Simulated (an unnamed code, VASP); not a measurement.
# Two plane-wave programs on LiCl

```
Li Cl
1.0
     5.55239    0.00000    0.00000
    -2.77619    4.80851    0.00000
     0.00000    0.00000    3.27448
Li Cl
3 3
Direct
  0.62265 0.00000 0.66667
  0.00000 0.62265 0.33333
  0.37735 0.37735 0.00000
  0.37735 0.00000 0.16667
  0.00000 0.37735 0.83333
  0.62265 0.62265 0.50000
```

Alike in both runs: task relaxation of cell and atoms; functional PBE; k mesh 6 × 6 × 6; occupations gaussian, width 0.1 eV; no spin polarisation.

|  | VASP | unnamed code |
| --- | --- | --- |
| version | VASP 6.6.1 | unnamed code |
| potentials or method | VASP PAW PBE potentials, release 64 (Li_sv, Cl), cutoff 600 eV | scalar-relativistic, plane waves, PAW |
| valence electrons in the cell | 30 | 30 |

```tsv
	VASP	unnamed code	unnamed code less VASP
gap on the k mesh at the Fermi level, each at its own relaxed structure (eV)	5.87	5.82	-0.047
relaxed volume (Å³/atom)	20.26	20.39	+0.130
relaxed length of the cell vector where the two differ most in proportion (Å)	6.166	6.190	+0.0235
```

Noted on VASP's run: the cutoff is under 1.25 times that of the potentials, so the pressure is a little rough; the volume moved by over 15 %.

Cost of the runs:

- unnamed code: 38 s of wall time on 1 thread of an Arm Neoverse V2, started by `dft run input.yaml --threads 1 --pin off --max-ram 2560MiB --backend cpu --events-out ev --progress --plain --runs-dir out`.

Each time is that of a single run on a host shared with other jobs, which can slow it. The unnamed code's time covers its whole relaxation, of 6 steps. The unnamed code was a development build. These times show the scale of the cost.
